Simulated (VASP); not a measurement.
Runs of VASP 6.6.1 on FrS. The structure is that of space group Pm-3m (No. 221), or close to it. The cells are those of the table. 

```csv
cell,k mesh,gap on the mesh (eV),pressure (GPa)
"a = 4.615 Å, 2 atoms",4 × 4 × 4,none,-2.7
"a = 4.310 Å, 2 atoms",4 × 4 × 4,none,(c)
"a = 4.695 Å, 2 atoms",4 × 4 × 4,none,-2.7
"a = 4.165 Å, 2 atoms",4 × 4 × 4,none,-0.4
"a = 4.237 Å, 2 atoms",4 × 4 × 4,none,-1.1
"a = 4.776 Å, 2 atoms",4 × 4 × 4,none,-2.7
"a = 4.460 Å, 2 atoms",4 × 4 × 4,none,-2.4
"a = 4.805 Å, 2 atoms",4 × 4 × 4,none,-2.7
"a = 4.537 Å, 2 atoms",4 × 4 × 4,none,(a)
"a = 4.384 Å, 2 atoms",4 × 4 × 4,none,-2.1
"a = 4.129 Å, 2 atoms",4 × 4 × 4,none,-0.1
"a = 4.045 Å, 2 atoms",8 × 8 × 8,none,(b)
```

Alike in all rows: task single point; level PBEsol; potentials or basis VASP PAW PBE potentials, release 64 (Fr_sv, S); no spin polarisation; cutoff (eV) 500; smearing gaussian 0.05 eV.

Q: Fill in the values left out.

A: (a) -2.6; (b) 0.8; (c) -1.7.

Caveats: some runs use coarse meshes; the PAW data sets were made with another functional, which shifts forces and pressure a little; spin-orbit coupling is left out, which moves the levels of the heavy elements; an odd number of electrons without spin polarisation forces a metal; a magnetic or distorted state may lie lower.

A k mesh can miss the band edges, and the runs leave out spin-orbit coupling on Fr.

A gap of «none» marks levels without a gap at the run's occupations.

Cost: 10 timed runs behind this (PBEsol single point; inputs of 2 atoms) took 8.4 to 20 s of wall time each (median 12 s), on one MPI rank of AMD EPYC 7R13 (Zen 3). Launch command: `mpirun -np 1 vasp_std > vasp.out`. The hosts were shared, so the times are rough.
